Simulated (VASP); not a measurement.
Write the native input for VASP 6.6.1 that does the following.

```yaml
Task: single point
Functional: PBEsol
Potentials_or_basis: VASP PAW PBE potentials, release 64 (Al, N)
Cutoff: 520 eV
k_mesh: 9 × 7 × 1
Occupations: gaussian, width 0.1 eV
Spin: no spin polarisation
Dipole_correction: yes
Further_INCAR_settings: ALGO = Normal; EDIFF = 1e-06; NBANDS = 16; NELMDL = -8
```

The structure of Al4N lies in POSCAR:

```
Al4N
1.0
    2.8390753335      0.0000000000      0.0000000000
    0.0000000000      4.0150588412      0.0000000000
    0.0000000000      0.0000000000     19.7163007569
Al N
4 1
Direct
    0.5000000000      0.5000000000      0.2028778141
    0.0000000000      0.0000000000      0.2748759888
    0.5000000000      0.5000000000      0.3489712104
    0.0000000000      0.0000000000      0.4167262844
    0.3333333333      0.0000000000      0.4900707553
```

The input as run:

INCAR

```
SYSTEM = Al4N
PREC = Accurate ; ENCUT = 520
EDIFF = 1E-6 ; ISMEAR = 0
SIGMA = 0.1 ; LREAL = .FALSE.
LASPH = .TRUE. ; NELM = 120
ALGO = Normal ; ISIF = 2
LWAVE = .FALSE. ; LCHARG = .FALSE.
LDIPOL = .TRUE. ; IDIPOL = 3
DIPOL = 0.5 0.5 0.347 ; GGA = PS
NBANDS = 16 ; GGA_COMPAT = .FALSE.
NELMDL = -8
```

KPOINTS

```
regular mesh
0
G
  9 7 1
  0 0 0
```

Potentials or basis: VASP PAW PBE potentials, release 64 (Al, N).

Command:

```sh
$ cat potpaw_PBE.64/Al/POTCAR potpaw_PBE.64/N/POTCAR > POTCAR
$ mpirun -np 1 vasp_std > vasp.out
```

It gave:

| Item | Value |
| --- | --- |
| Largest force | 2.662 eV/Å |
| Band gap on the k mesh | zero (an odd number of electrons rules out a gap without spin polarisation) |

Caveat: the PAW data sets were made with another functional, which shifts forces and pressure a little.

It took 2.6 min on 1 thread of Intel Xeon 8481C, on a shared host, peak memory 0.35 GiB.
